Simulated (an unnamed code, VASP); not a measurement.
## One calculation of Sr2SO, two programs

File INCAR:

```
SYSTEM = Sr2SO
PREC = Accurate
ENCUT = 520
EDIFF = 1E-7
ISMEAR = 0
SIGMA = 0.01
LREAL = .False.
LASPH = .True.
NELM = 60
ALGO = Normal
ISIF = 2
LWAVE = .False.
LCHARG = .False.
GGA = PE
NBANDS = 24
```

File KPOINTS:

```
Automatic mesh
0
Gamma
  8 8 8
  0 0 0
```

Contents of POSCAR:

```
Sr2SO
1.0
    1.9712100362      1.1380786450      6.5231612022
   -1.9712100362      1.1380786450      6.5231612022
    0.0000000000     -2.2761572900      6.5231612022
O S Sr
1 1 2
Direct
    1.0000000000      0.0000000000      0.0000000000
    0.5000000000      0.5000000000      0.5000000000
    0.2608193649      0.2608193649      0.2608193649
    0.7391806351      0.7391806351      0.7391806351
```

Input for the unnamed code:

```yaml
crystal:
  lattice:
    - [1.9712100362, 1.138078645, 6.5231612022]
    - [-1.9712100362, 1.138078645, 6.5231612022]
    - [0.0, -2.27615729, 6.5231612022]
  atoms:
    - { symbol: O, position: [1.0, 0.0, 0.0] }
    - { symbol: S, position: [0.5, 0.5, 0.5] }
    - { symbol: Sr, position: [0.2608193649, 0.2608193649, 0.2608193649] }
    - { symbol: Sr, position: [0.7391806351, 0.7391806351, 0.7391806351] }
kpoints:
  mp_grid: { grid: [8, 8, 8] }
  band_path:
    path:
      - [0.0, 0.0, 0.0]
      - [0.5, 0.5, 0.5]
      - [0.8130407626, 0.1869592374, 0.5]
      - [0.5, -0.1869592374, 0.1869592374]
      - [0.5, 0.0, 0.0]
      - [0.3434796187, -0.3434796187, 0.0]
      - [0.6565203813, 0.0, 0.3434796187]
      - [0.5, 0.0, 0.5]
      - [0.0, 0.5, 0.5]
    npoints: 1
hamiltonian:
  xc: pbe
scf:
  occupations: { method: fixed }
  n_extra_bands: 5
output:
  forces: true
  stress: true
  eigenvalues: true
```

Alike in both runs: task single point; functional PBE; k mesh 8 × 8 × 8; no spin polarisation.

|  | VASP | unnamed code |
| --- | --- | --- |
| version | VASP 6.6.1 | unnamed code |
| potentials or method | VASP PAW PBE potentials, release 64 (O, S, Sr_sv) | plane waves, PAW |
| plane-wave cutoff (eV) | 520 | 420 |
| occupations | gaussian, width 0.01 eV | fixed |
| valence electrons in the cell | 32 | 32 |

```csv
,VASP,unnamed code,unnamed code less VASP
gap on the k mesh at the Fermi level (eV),2.40,2.43,+0.026
pressure (GPa),1.1,0.9,-0.28
"traceless stress, the component that is largest in VASP (GPa)",0.09,0.09,-0.006
rms of the force components (eV/Å),0.038,0.036,-0.0018
```

Atom by atom the forces differ by 0.002 eV/Å (rms over components).

Cost of the runs:

|  | unnamed code | VASP |
| --- | --- | --- |
| wall time | 4.3 s | not given |
| run on | 2 threads | 1 core |
| processor | Arm Neoverse V1 | Intel Xeon 6975P-C (Granite Rapids) |
| launch command | `dft run input.yaml --threads 2 --pin off --max-ram 2764MiB --backend cpu --events-out ev --progress --plain --runs-dir out` | `mpirun -np 1 vasp_std > vasp.out` |

Each run was timed once on a host shared with other jobs, which can slow it. A time includes anything else that the run computed. The unnamed code was a development build.
